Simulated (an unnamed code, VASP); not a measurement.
Two plane-wave programs on W3Br

```
W Br
1.0
     3.25000    0.00000    0.00000
     0.00000    3.25000    0.00000
     0.00000    0.00000    7.70000
W Br
3 1
Direct
  0.50000 0.50000 0.00000
  0.00000 0.00000 0.77000
  0.00000 0.00000 0.23000
  0.50000 0.50000 0.50000
```

Alike in both runs: task relaxation of cell and atoms; functional PBE; k mesh 6 × 6 × 3; occupations gaussian, width 0.2 eV; no spin polarisation.

|  | VASP | unnamed code |
| --- | --- | --- |
| version | VASP 6.6.1 | unnamed code |
| potentials or method | VASP PAW PBE potentials, release 64 (W_sv, Br) | scalar-relativistic, plane waves, PAW |
| plane-wave cutoff (eV) | 600 | 420 |
| valence electrons in the cell | 49 | 49 |

VASP gave:

```
gap on the k mesh at the Fermi level, each at its own relaxed structure (eV)  : none
relaxed volume (Å³/atom)                                                      : 17.16
relaxed length of the cell vector where the two differ most in proportion (Å) : 7.168
```

Task: Estimate the unnamed code's values.

Result: gap on the k mesh at the Fermi level, each at its own relaxed structure (eV): none; relaxed volume (Å³/atom): 17.12; relaxed length of the cell vector where the two differ most in proportion (Å): 7.157.

A gap of «none» marks a metal or a gap that the smearing closes.

Spin-orbit coupling is off throughout. Noted on VASP's run: the volume moved by over 15 %.

Cost of the runs:

- unnamed code: 32 s of wall time on 1 thread of an Intel Xeon at 2.5 GHz (Skylake/Cascade Lake), started by `dft run input.yaml --threads 1 --pin off --max-ram 2560MiB --backend cpu --events-out ev --progress --plain --runs-dir out`.

Each time is that of a single run on a host shared with other jobs, which can slow it. The unnamed code's time covers its whole relaxation, of 6 steps. The unnamed code was a development build. These times show the scale of the cost.
